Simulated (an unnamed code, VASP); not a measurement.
MgZn3Te4: VASP beside the unnamed code

```
CELL_PARAMETERS angstrom
6.26457 0.00000 0.00000
0.00000 6.26457 0.00000
0.00000 0.00000 6.26457
ATOMIC_POSITIONS crystal
Mg 0.00000 0.00000 0.00000
Zn 0.00000 0.50000 0.50000
Zn 0.50000 0.00000 0.50000
Zn 0.50000 0.50000 0.00000
Te 0.25674 0.25674 0.74326
Te 0.25674 0.74326 0.25674
Te 0.74326 0.25674 0.25674
Te 0.74326 0.74326 0.74326
```

Alike in both runs: task single point; functional PBE; k mesh 4 × 4 × 4; occupations gaussian, width 0.1 eV; no spin polarisation.

```csv
,VASP,unnamed code
version,VASP 6.6.1,unnamed code
potentials or method,"VASP PAW PBE potentials, release 64 (Mg, Zn, Te)","scalar-relativistic, plane waves, PAW"
plane-wave cutoff (eV),520,420
valence electrons in the cell,62,110
```

```tsv
	VASP	unnamed code	unnamed code less VASP
gap on the k mesh at the Fermi level (eV)	1.24	1.24	+0.003
least direct gap on the mesh (eV)	1.24	1.24	+0.003
pressure (GPa)	0.1	0.0	-0.06
rms of the force components (eV/Å)	0.003	0.000	-0.0030
```

Atom by atom the forces differ by 0.004 eV/Å (rms over components). VASP's potentials hold 62 valence electrons a cell and the unnamed code's 110, so a difference there can come from the potentials and not from the codes.

Spin-orbit coupling is off throughout.

Cost of the runs:

- unnamed code: 3.2 s of wall time on 4 threads of an Arm Neoverse V2, started by `dft run input.yaml --threads 4 --pin off --max-ram 8192MiB --backend cpu --events-out ev --progress --plain --runs-dir out`.

Each time is that of a single run on a shared host, so it is rough. A time includes anything else that the run computed. The unnamed code was a development build.
